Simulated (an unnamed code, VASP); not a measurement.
BaTiO3: VASP beside the unnamed code

```
CELL_PARAMETERS angstrom
3.97232 0.00000 0.00000
0.00000 3.97232 0.00000
0.00000 0.00000 4.23575
ATOMIC_POSITIONS crystal
Ba 0.00000 0.00000 0.99261
Ti 0.50000 0.50000 0.47453
O 0.50000 0.50000 0.03157
O 0.50000 0.00000 0.51464
O 0.00000 0.50000 0.51464
```

Change from the starting cell: strain +0.000 along x and y, +0.030 along z, atoms carried along.

Alike in both runs: task single point; functional r2SCAN; k mesh 8 × 8 × 8; occupations gaussian, width 0.05 eV; no spin polarisation.

|  | VASP | unnamed code |
| --- | --- | --- |
| version | VASP 6.6.1 | unnamed code |
| potentials or method | VASP PAW PBE potentials, release 64 (Ba_sv, Ti_sv, O) | scalar-relativistic, plane waves, PAW |
| plane-wave cutoff (eV) | 520 | 500 |
| valence electrons in the cell | 40 | 40 |

VASP gave:

| Quantity | Value |
| --- | --- |
| gap on the k mesh at the Fermi level (eV) | 2.13 |
| least direct gap on the mesh (eV) | 2.69 |
| pressure (GPa) | -2.9 |
| traceless stress, the component that is largest in VASP (GPa) | -3.26 |
| rms of the force components (eV/Å) | 0.203 |

Task: Estimate the unnamed code's values.

Result: gap on the k mesh at the Fermi level (eV): 2.14; least direct gap on the mesh (eV): 2.68; pressure (GPa): -4.6; traceless stress, the component that is largest in VASP (GPa): -3.19; rms of the force components (eV/Å): 0.251.

VASP's potentials were made for PBE, not for r2SCAN. Atom by atom the forces differ by 0.049 eV/Å (rms over components). The functional is the same, so the differences come from potentials, cutoffs and numerics.

Spin-orbit coupling is off throughout.

How long it took:

|  | VASP | unnamed code |
| --- | --- | --- |
| wall time | not given | 21 s |
| run on | 1 core | 2 threads |
| processor | Intel Xeon 6975P-C (Granite Rapids) | Intel Xeon Platinum 8259CL (Skylake/Cascade Lake) |
| launch command | `mpirun -np 1 vasp_std > vasp.out` | `dft run input.yaml --threads 2 --pin off --max-ram 5120MiB --backend cpu --events-out ev --progress --plain --runs-dir out` |

Each time is that of a single run on a host shared with other jobs, which can slow it. A time includes anything else that the run computed. The unnamed code was a development build. These times show the scale of the cost.
